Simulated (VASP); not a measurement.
Write the native input for VASP 6.6.1 that does the following.

```
Task                   : single point
Functional             : PBE
Potentials or basis    : VASP PAW PBE potentials, release 64 (Cl)
Cutoff                 : 500 eV
k mesh                 : 16 × 16 × 14
Occupations            : fermi-dirac, width 0.05 eV
Spin                   : no spin polarisation
Dipole correction      : no
Further INCAR settings : ALGO = Normal; EDIFF = 1e-06; NBANDS = 10
```

The structure of Cl lies in POSCAR:

```
Cl
1.0
    3.1283678643      0.0000000000      0.0000000000
   -1.5641839322      2.7092460428      0.0000000000
    0.0000000000      0.0000000000      2.2676293833
Cl
1
Direct
    0.0000000000      0.0000000000      0.0000000000
```

The input as run:

INCAR

```
SYSTEM = Cl
PREC     = Accurate       ! precision mode
ENCUT    = 500            ! plane-wave cutoff, eV
EDIFF    = 1E-6           ! SCF threshold, eV
ISMEAR   = -1             ! smearing method
SIGMA    = 0.05           ! smearing width, eV
LREAL    = .FALSE.        ! projectors in reciprocal space
LASPH    = .TRUE.         ! aspherical terms in the spheres
NELM     = 120            ! most SCF steps
ALGO     = Normal         ! electronic algorithm
ISIF     = 2              ! what is computed and relaxed
LWAVE    = .FALSE.        ! write WAVECAR
LCHARG   = .FALSE.        ! write CHGCAR
GGA      = PE             ! functional
NBANDS   = 10             ! bands
GGA_COMPAT= .FALSE.
```

KPOINTS

```
Automatic mesh
0
G
  16 16 14
  0 0 0
```

Potentials or basis: VASP PAW PBE potentials, release 64 (Cl).

The run is started by

```bash
$ cat potpaw_PBE.64/Cl/POTCAR > POTCAR
$ mpirun -np 1 vasp_std > vasp.out
```

It gave:

- Pressure: 10.7 GPa
- Band gap on the k mesh: zero (an odd number of electrons rules out a gap without spin polarisation)

Caveat: the cell stands under pressure; an odd number of electrons without spin polarisation forces a metal; a magnetic or distorted state may lie lower.

Run time: 30 s on 1 thread of Intel Xeon 8481C, on a shared host, peak memory 0.15 GiB.
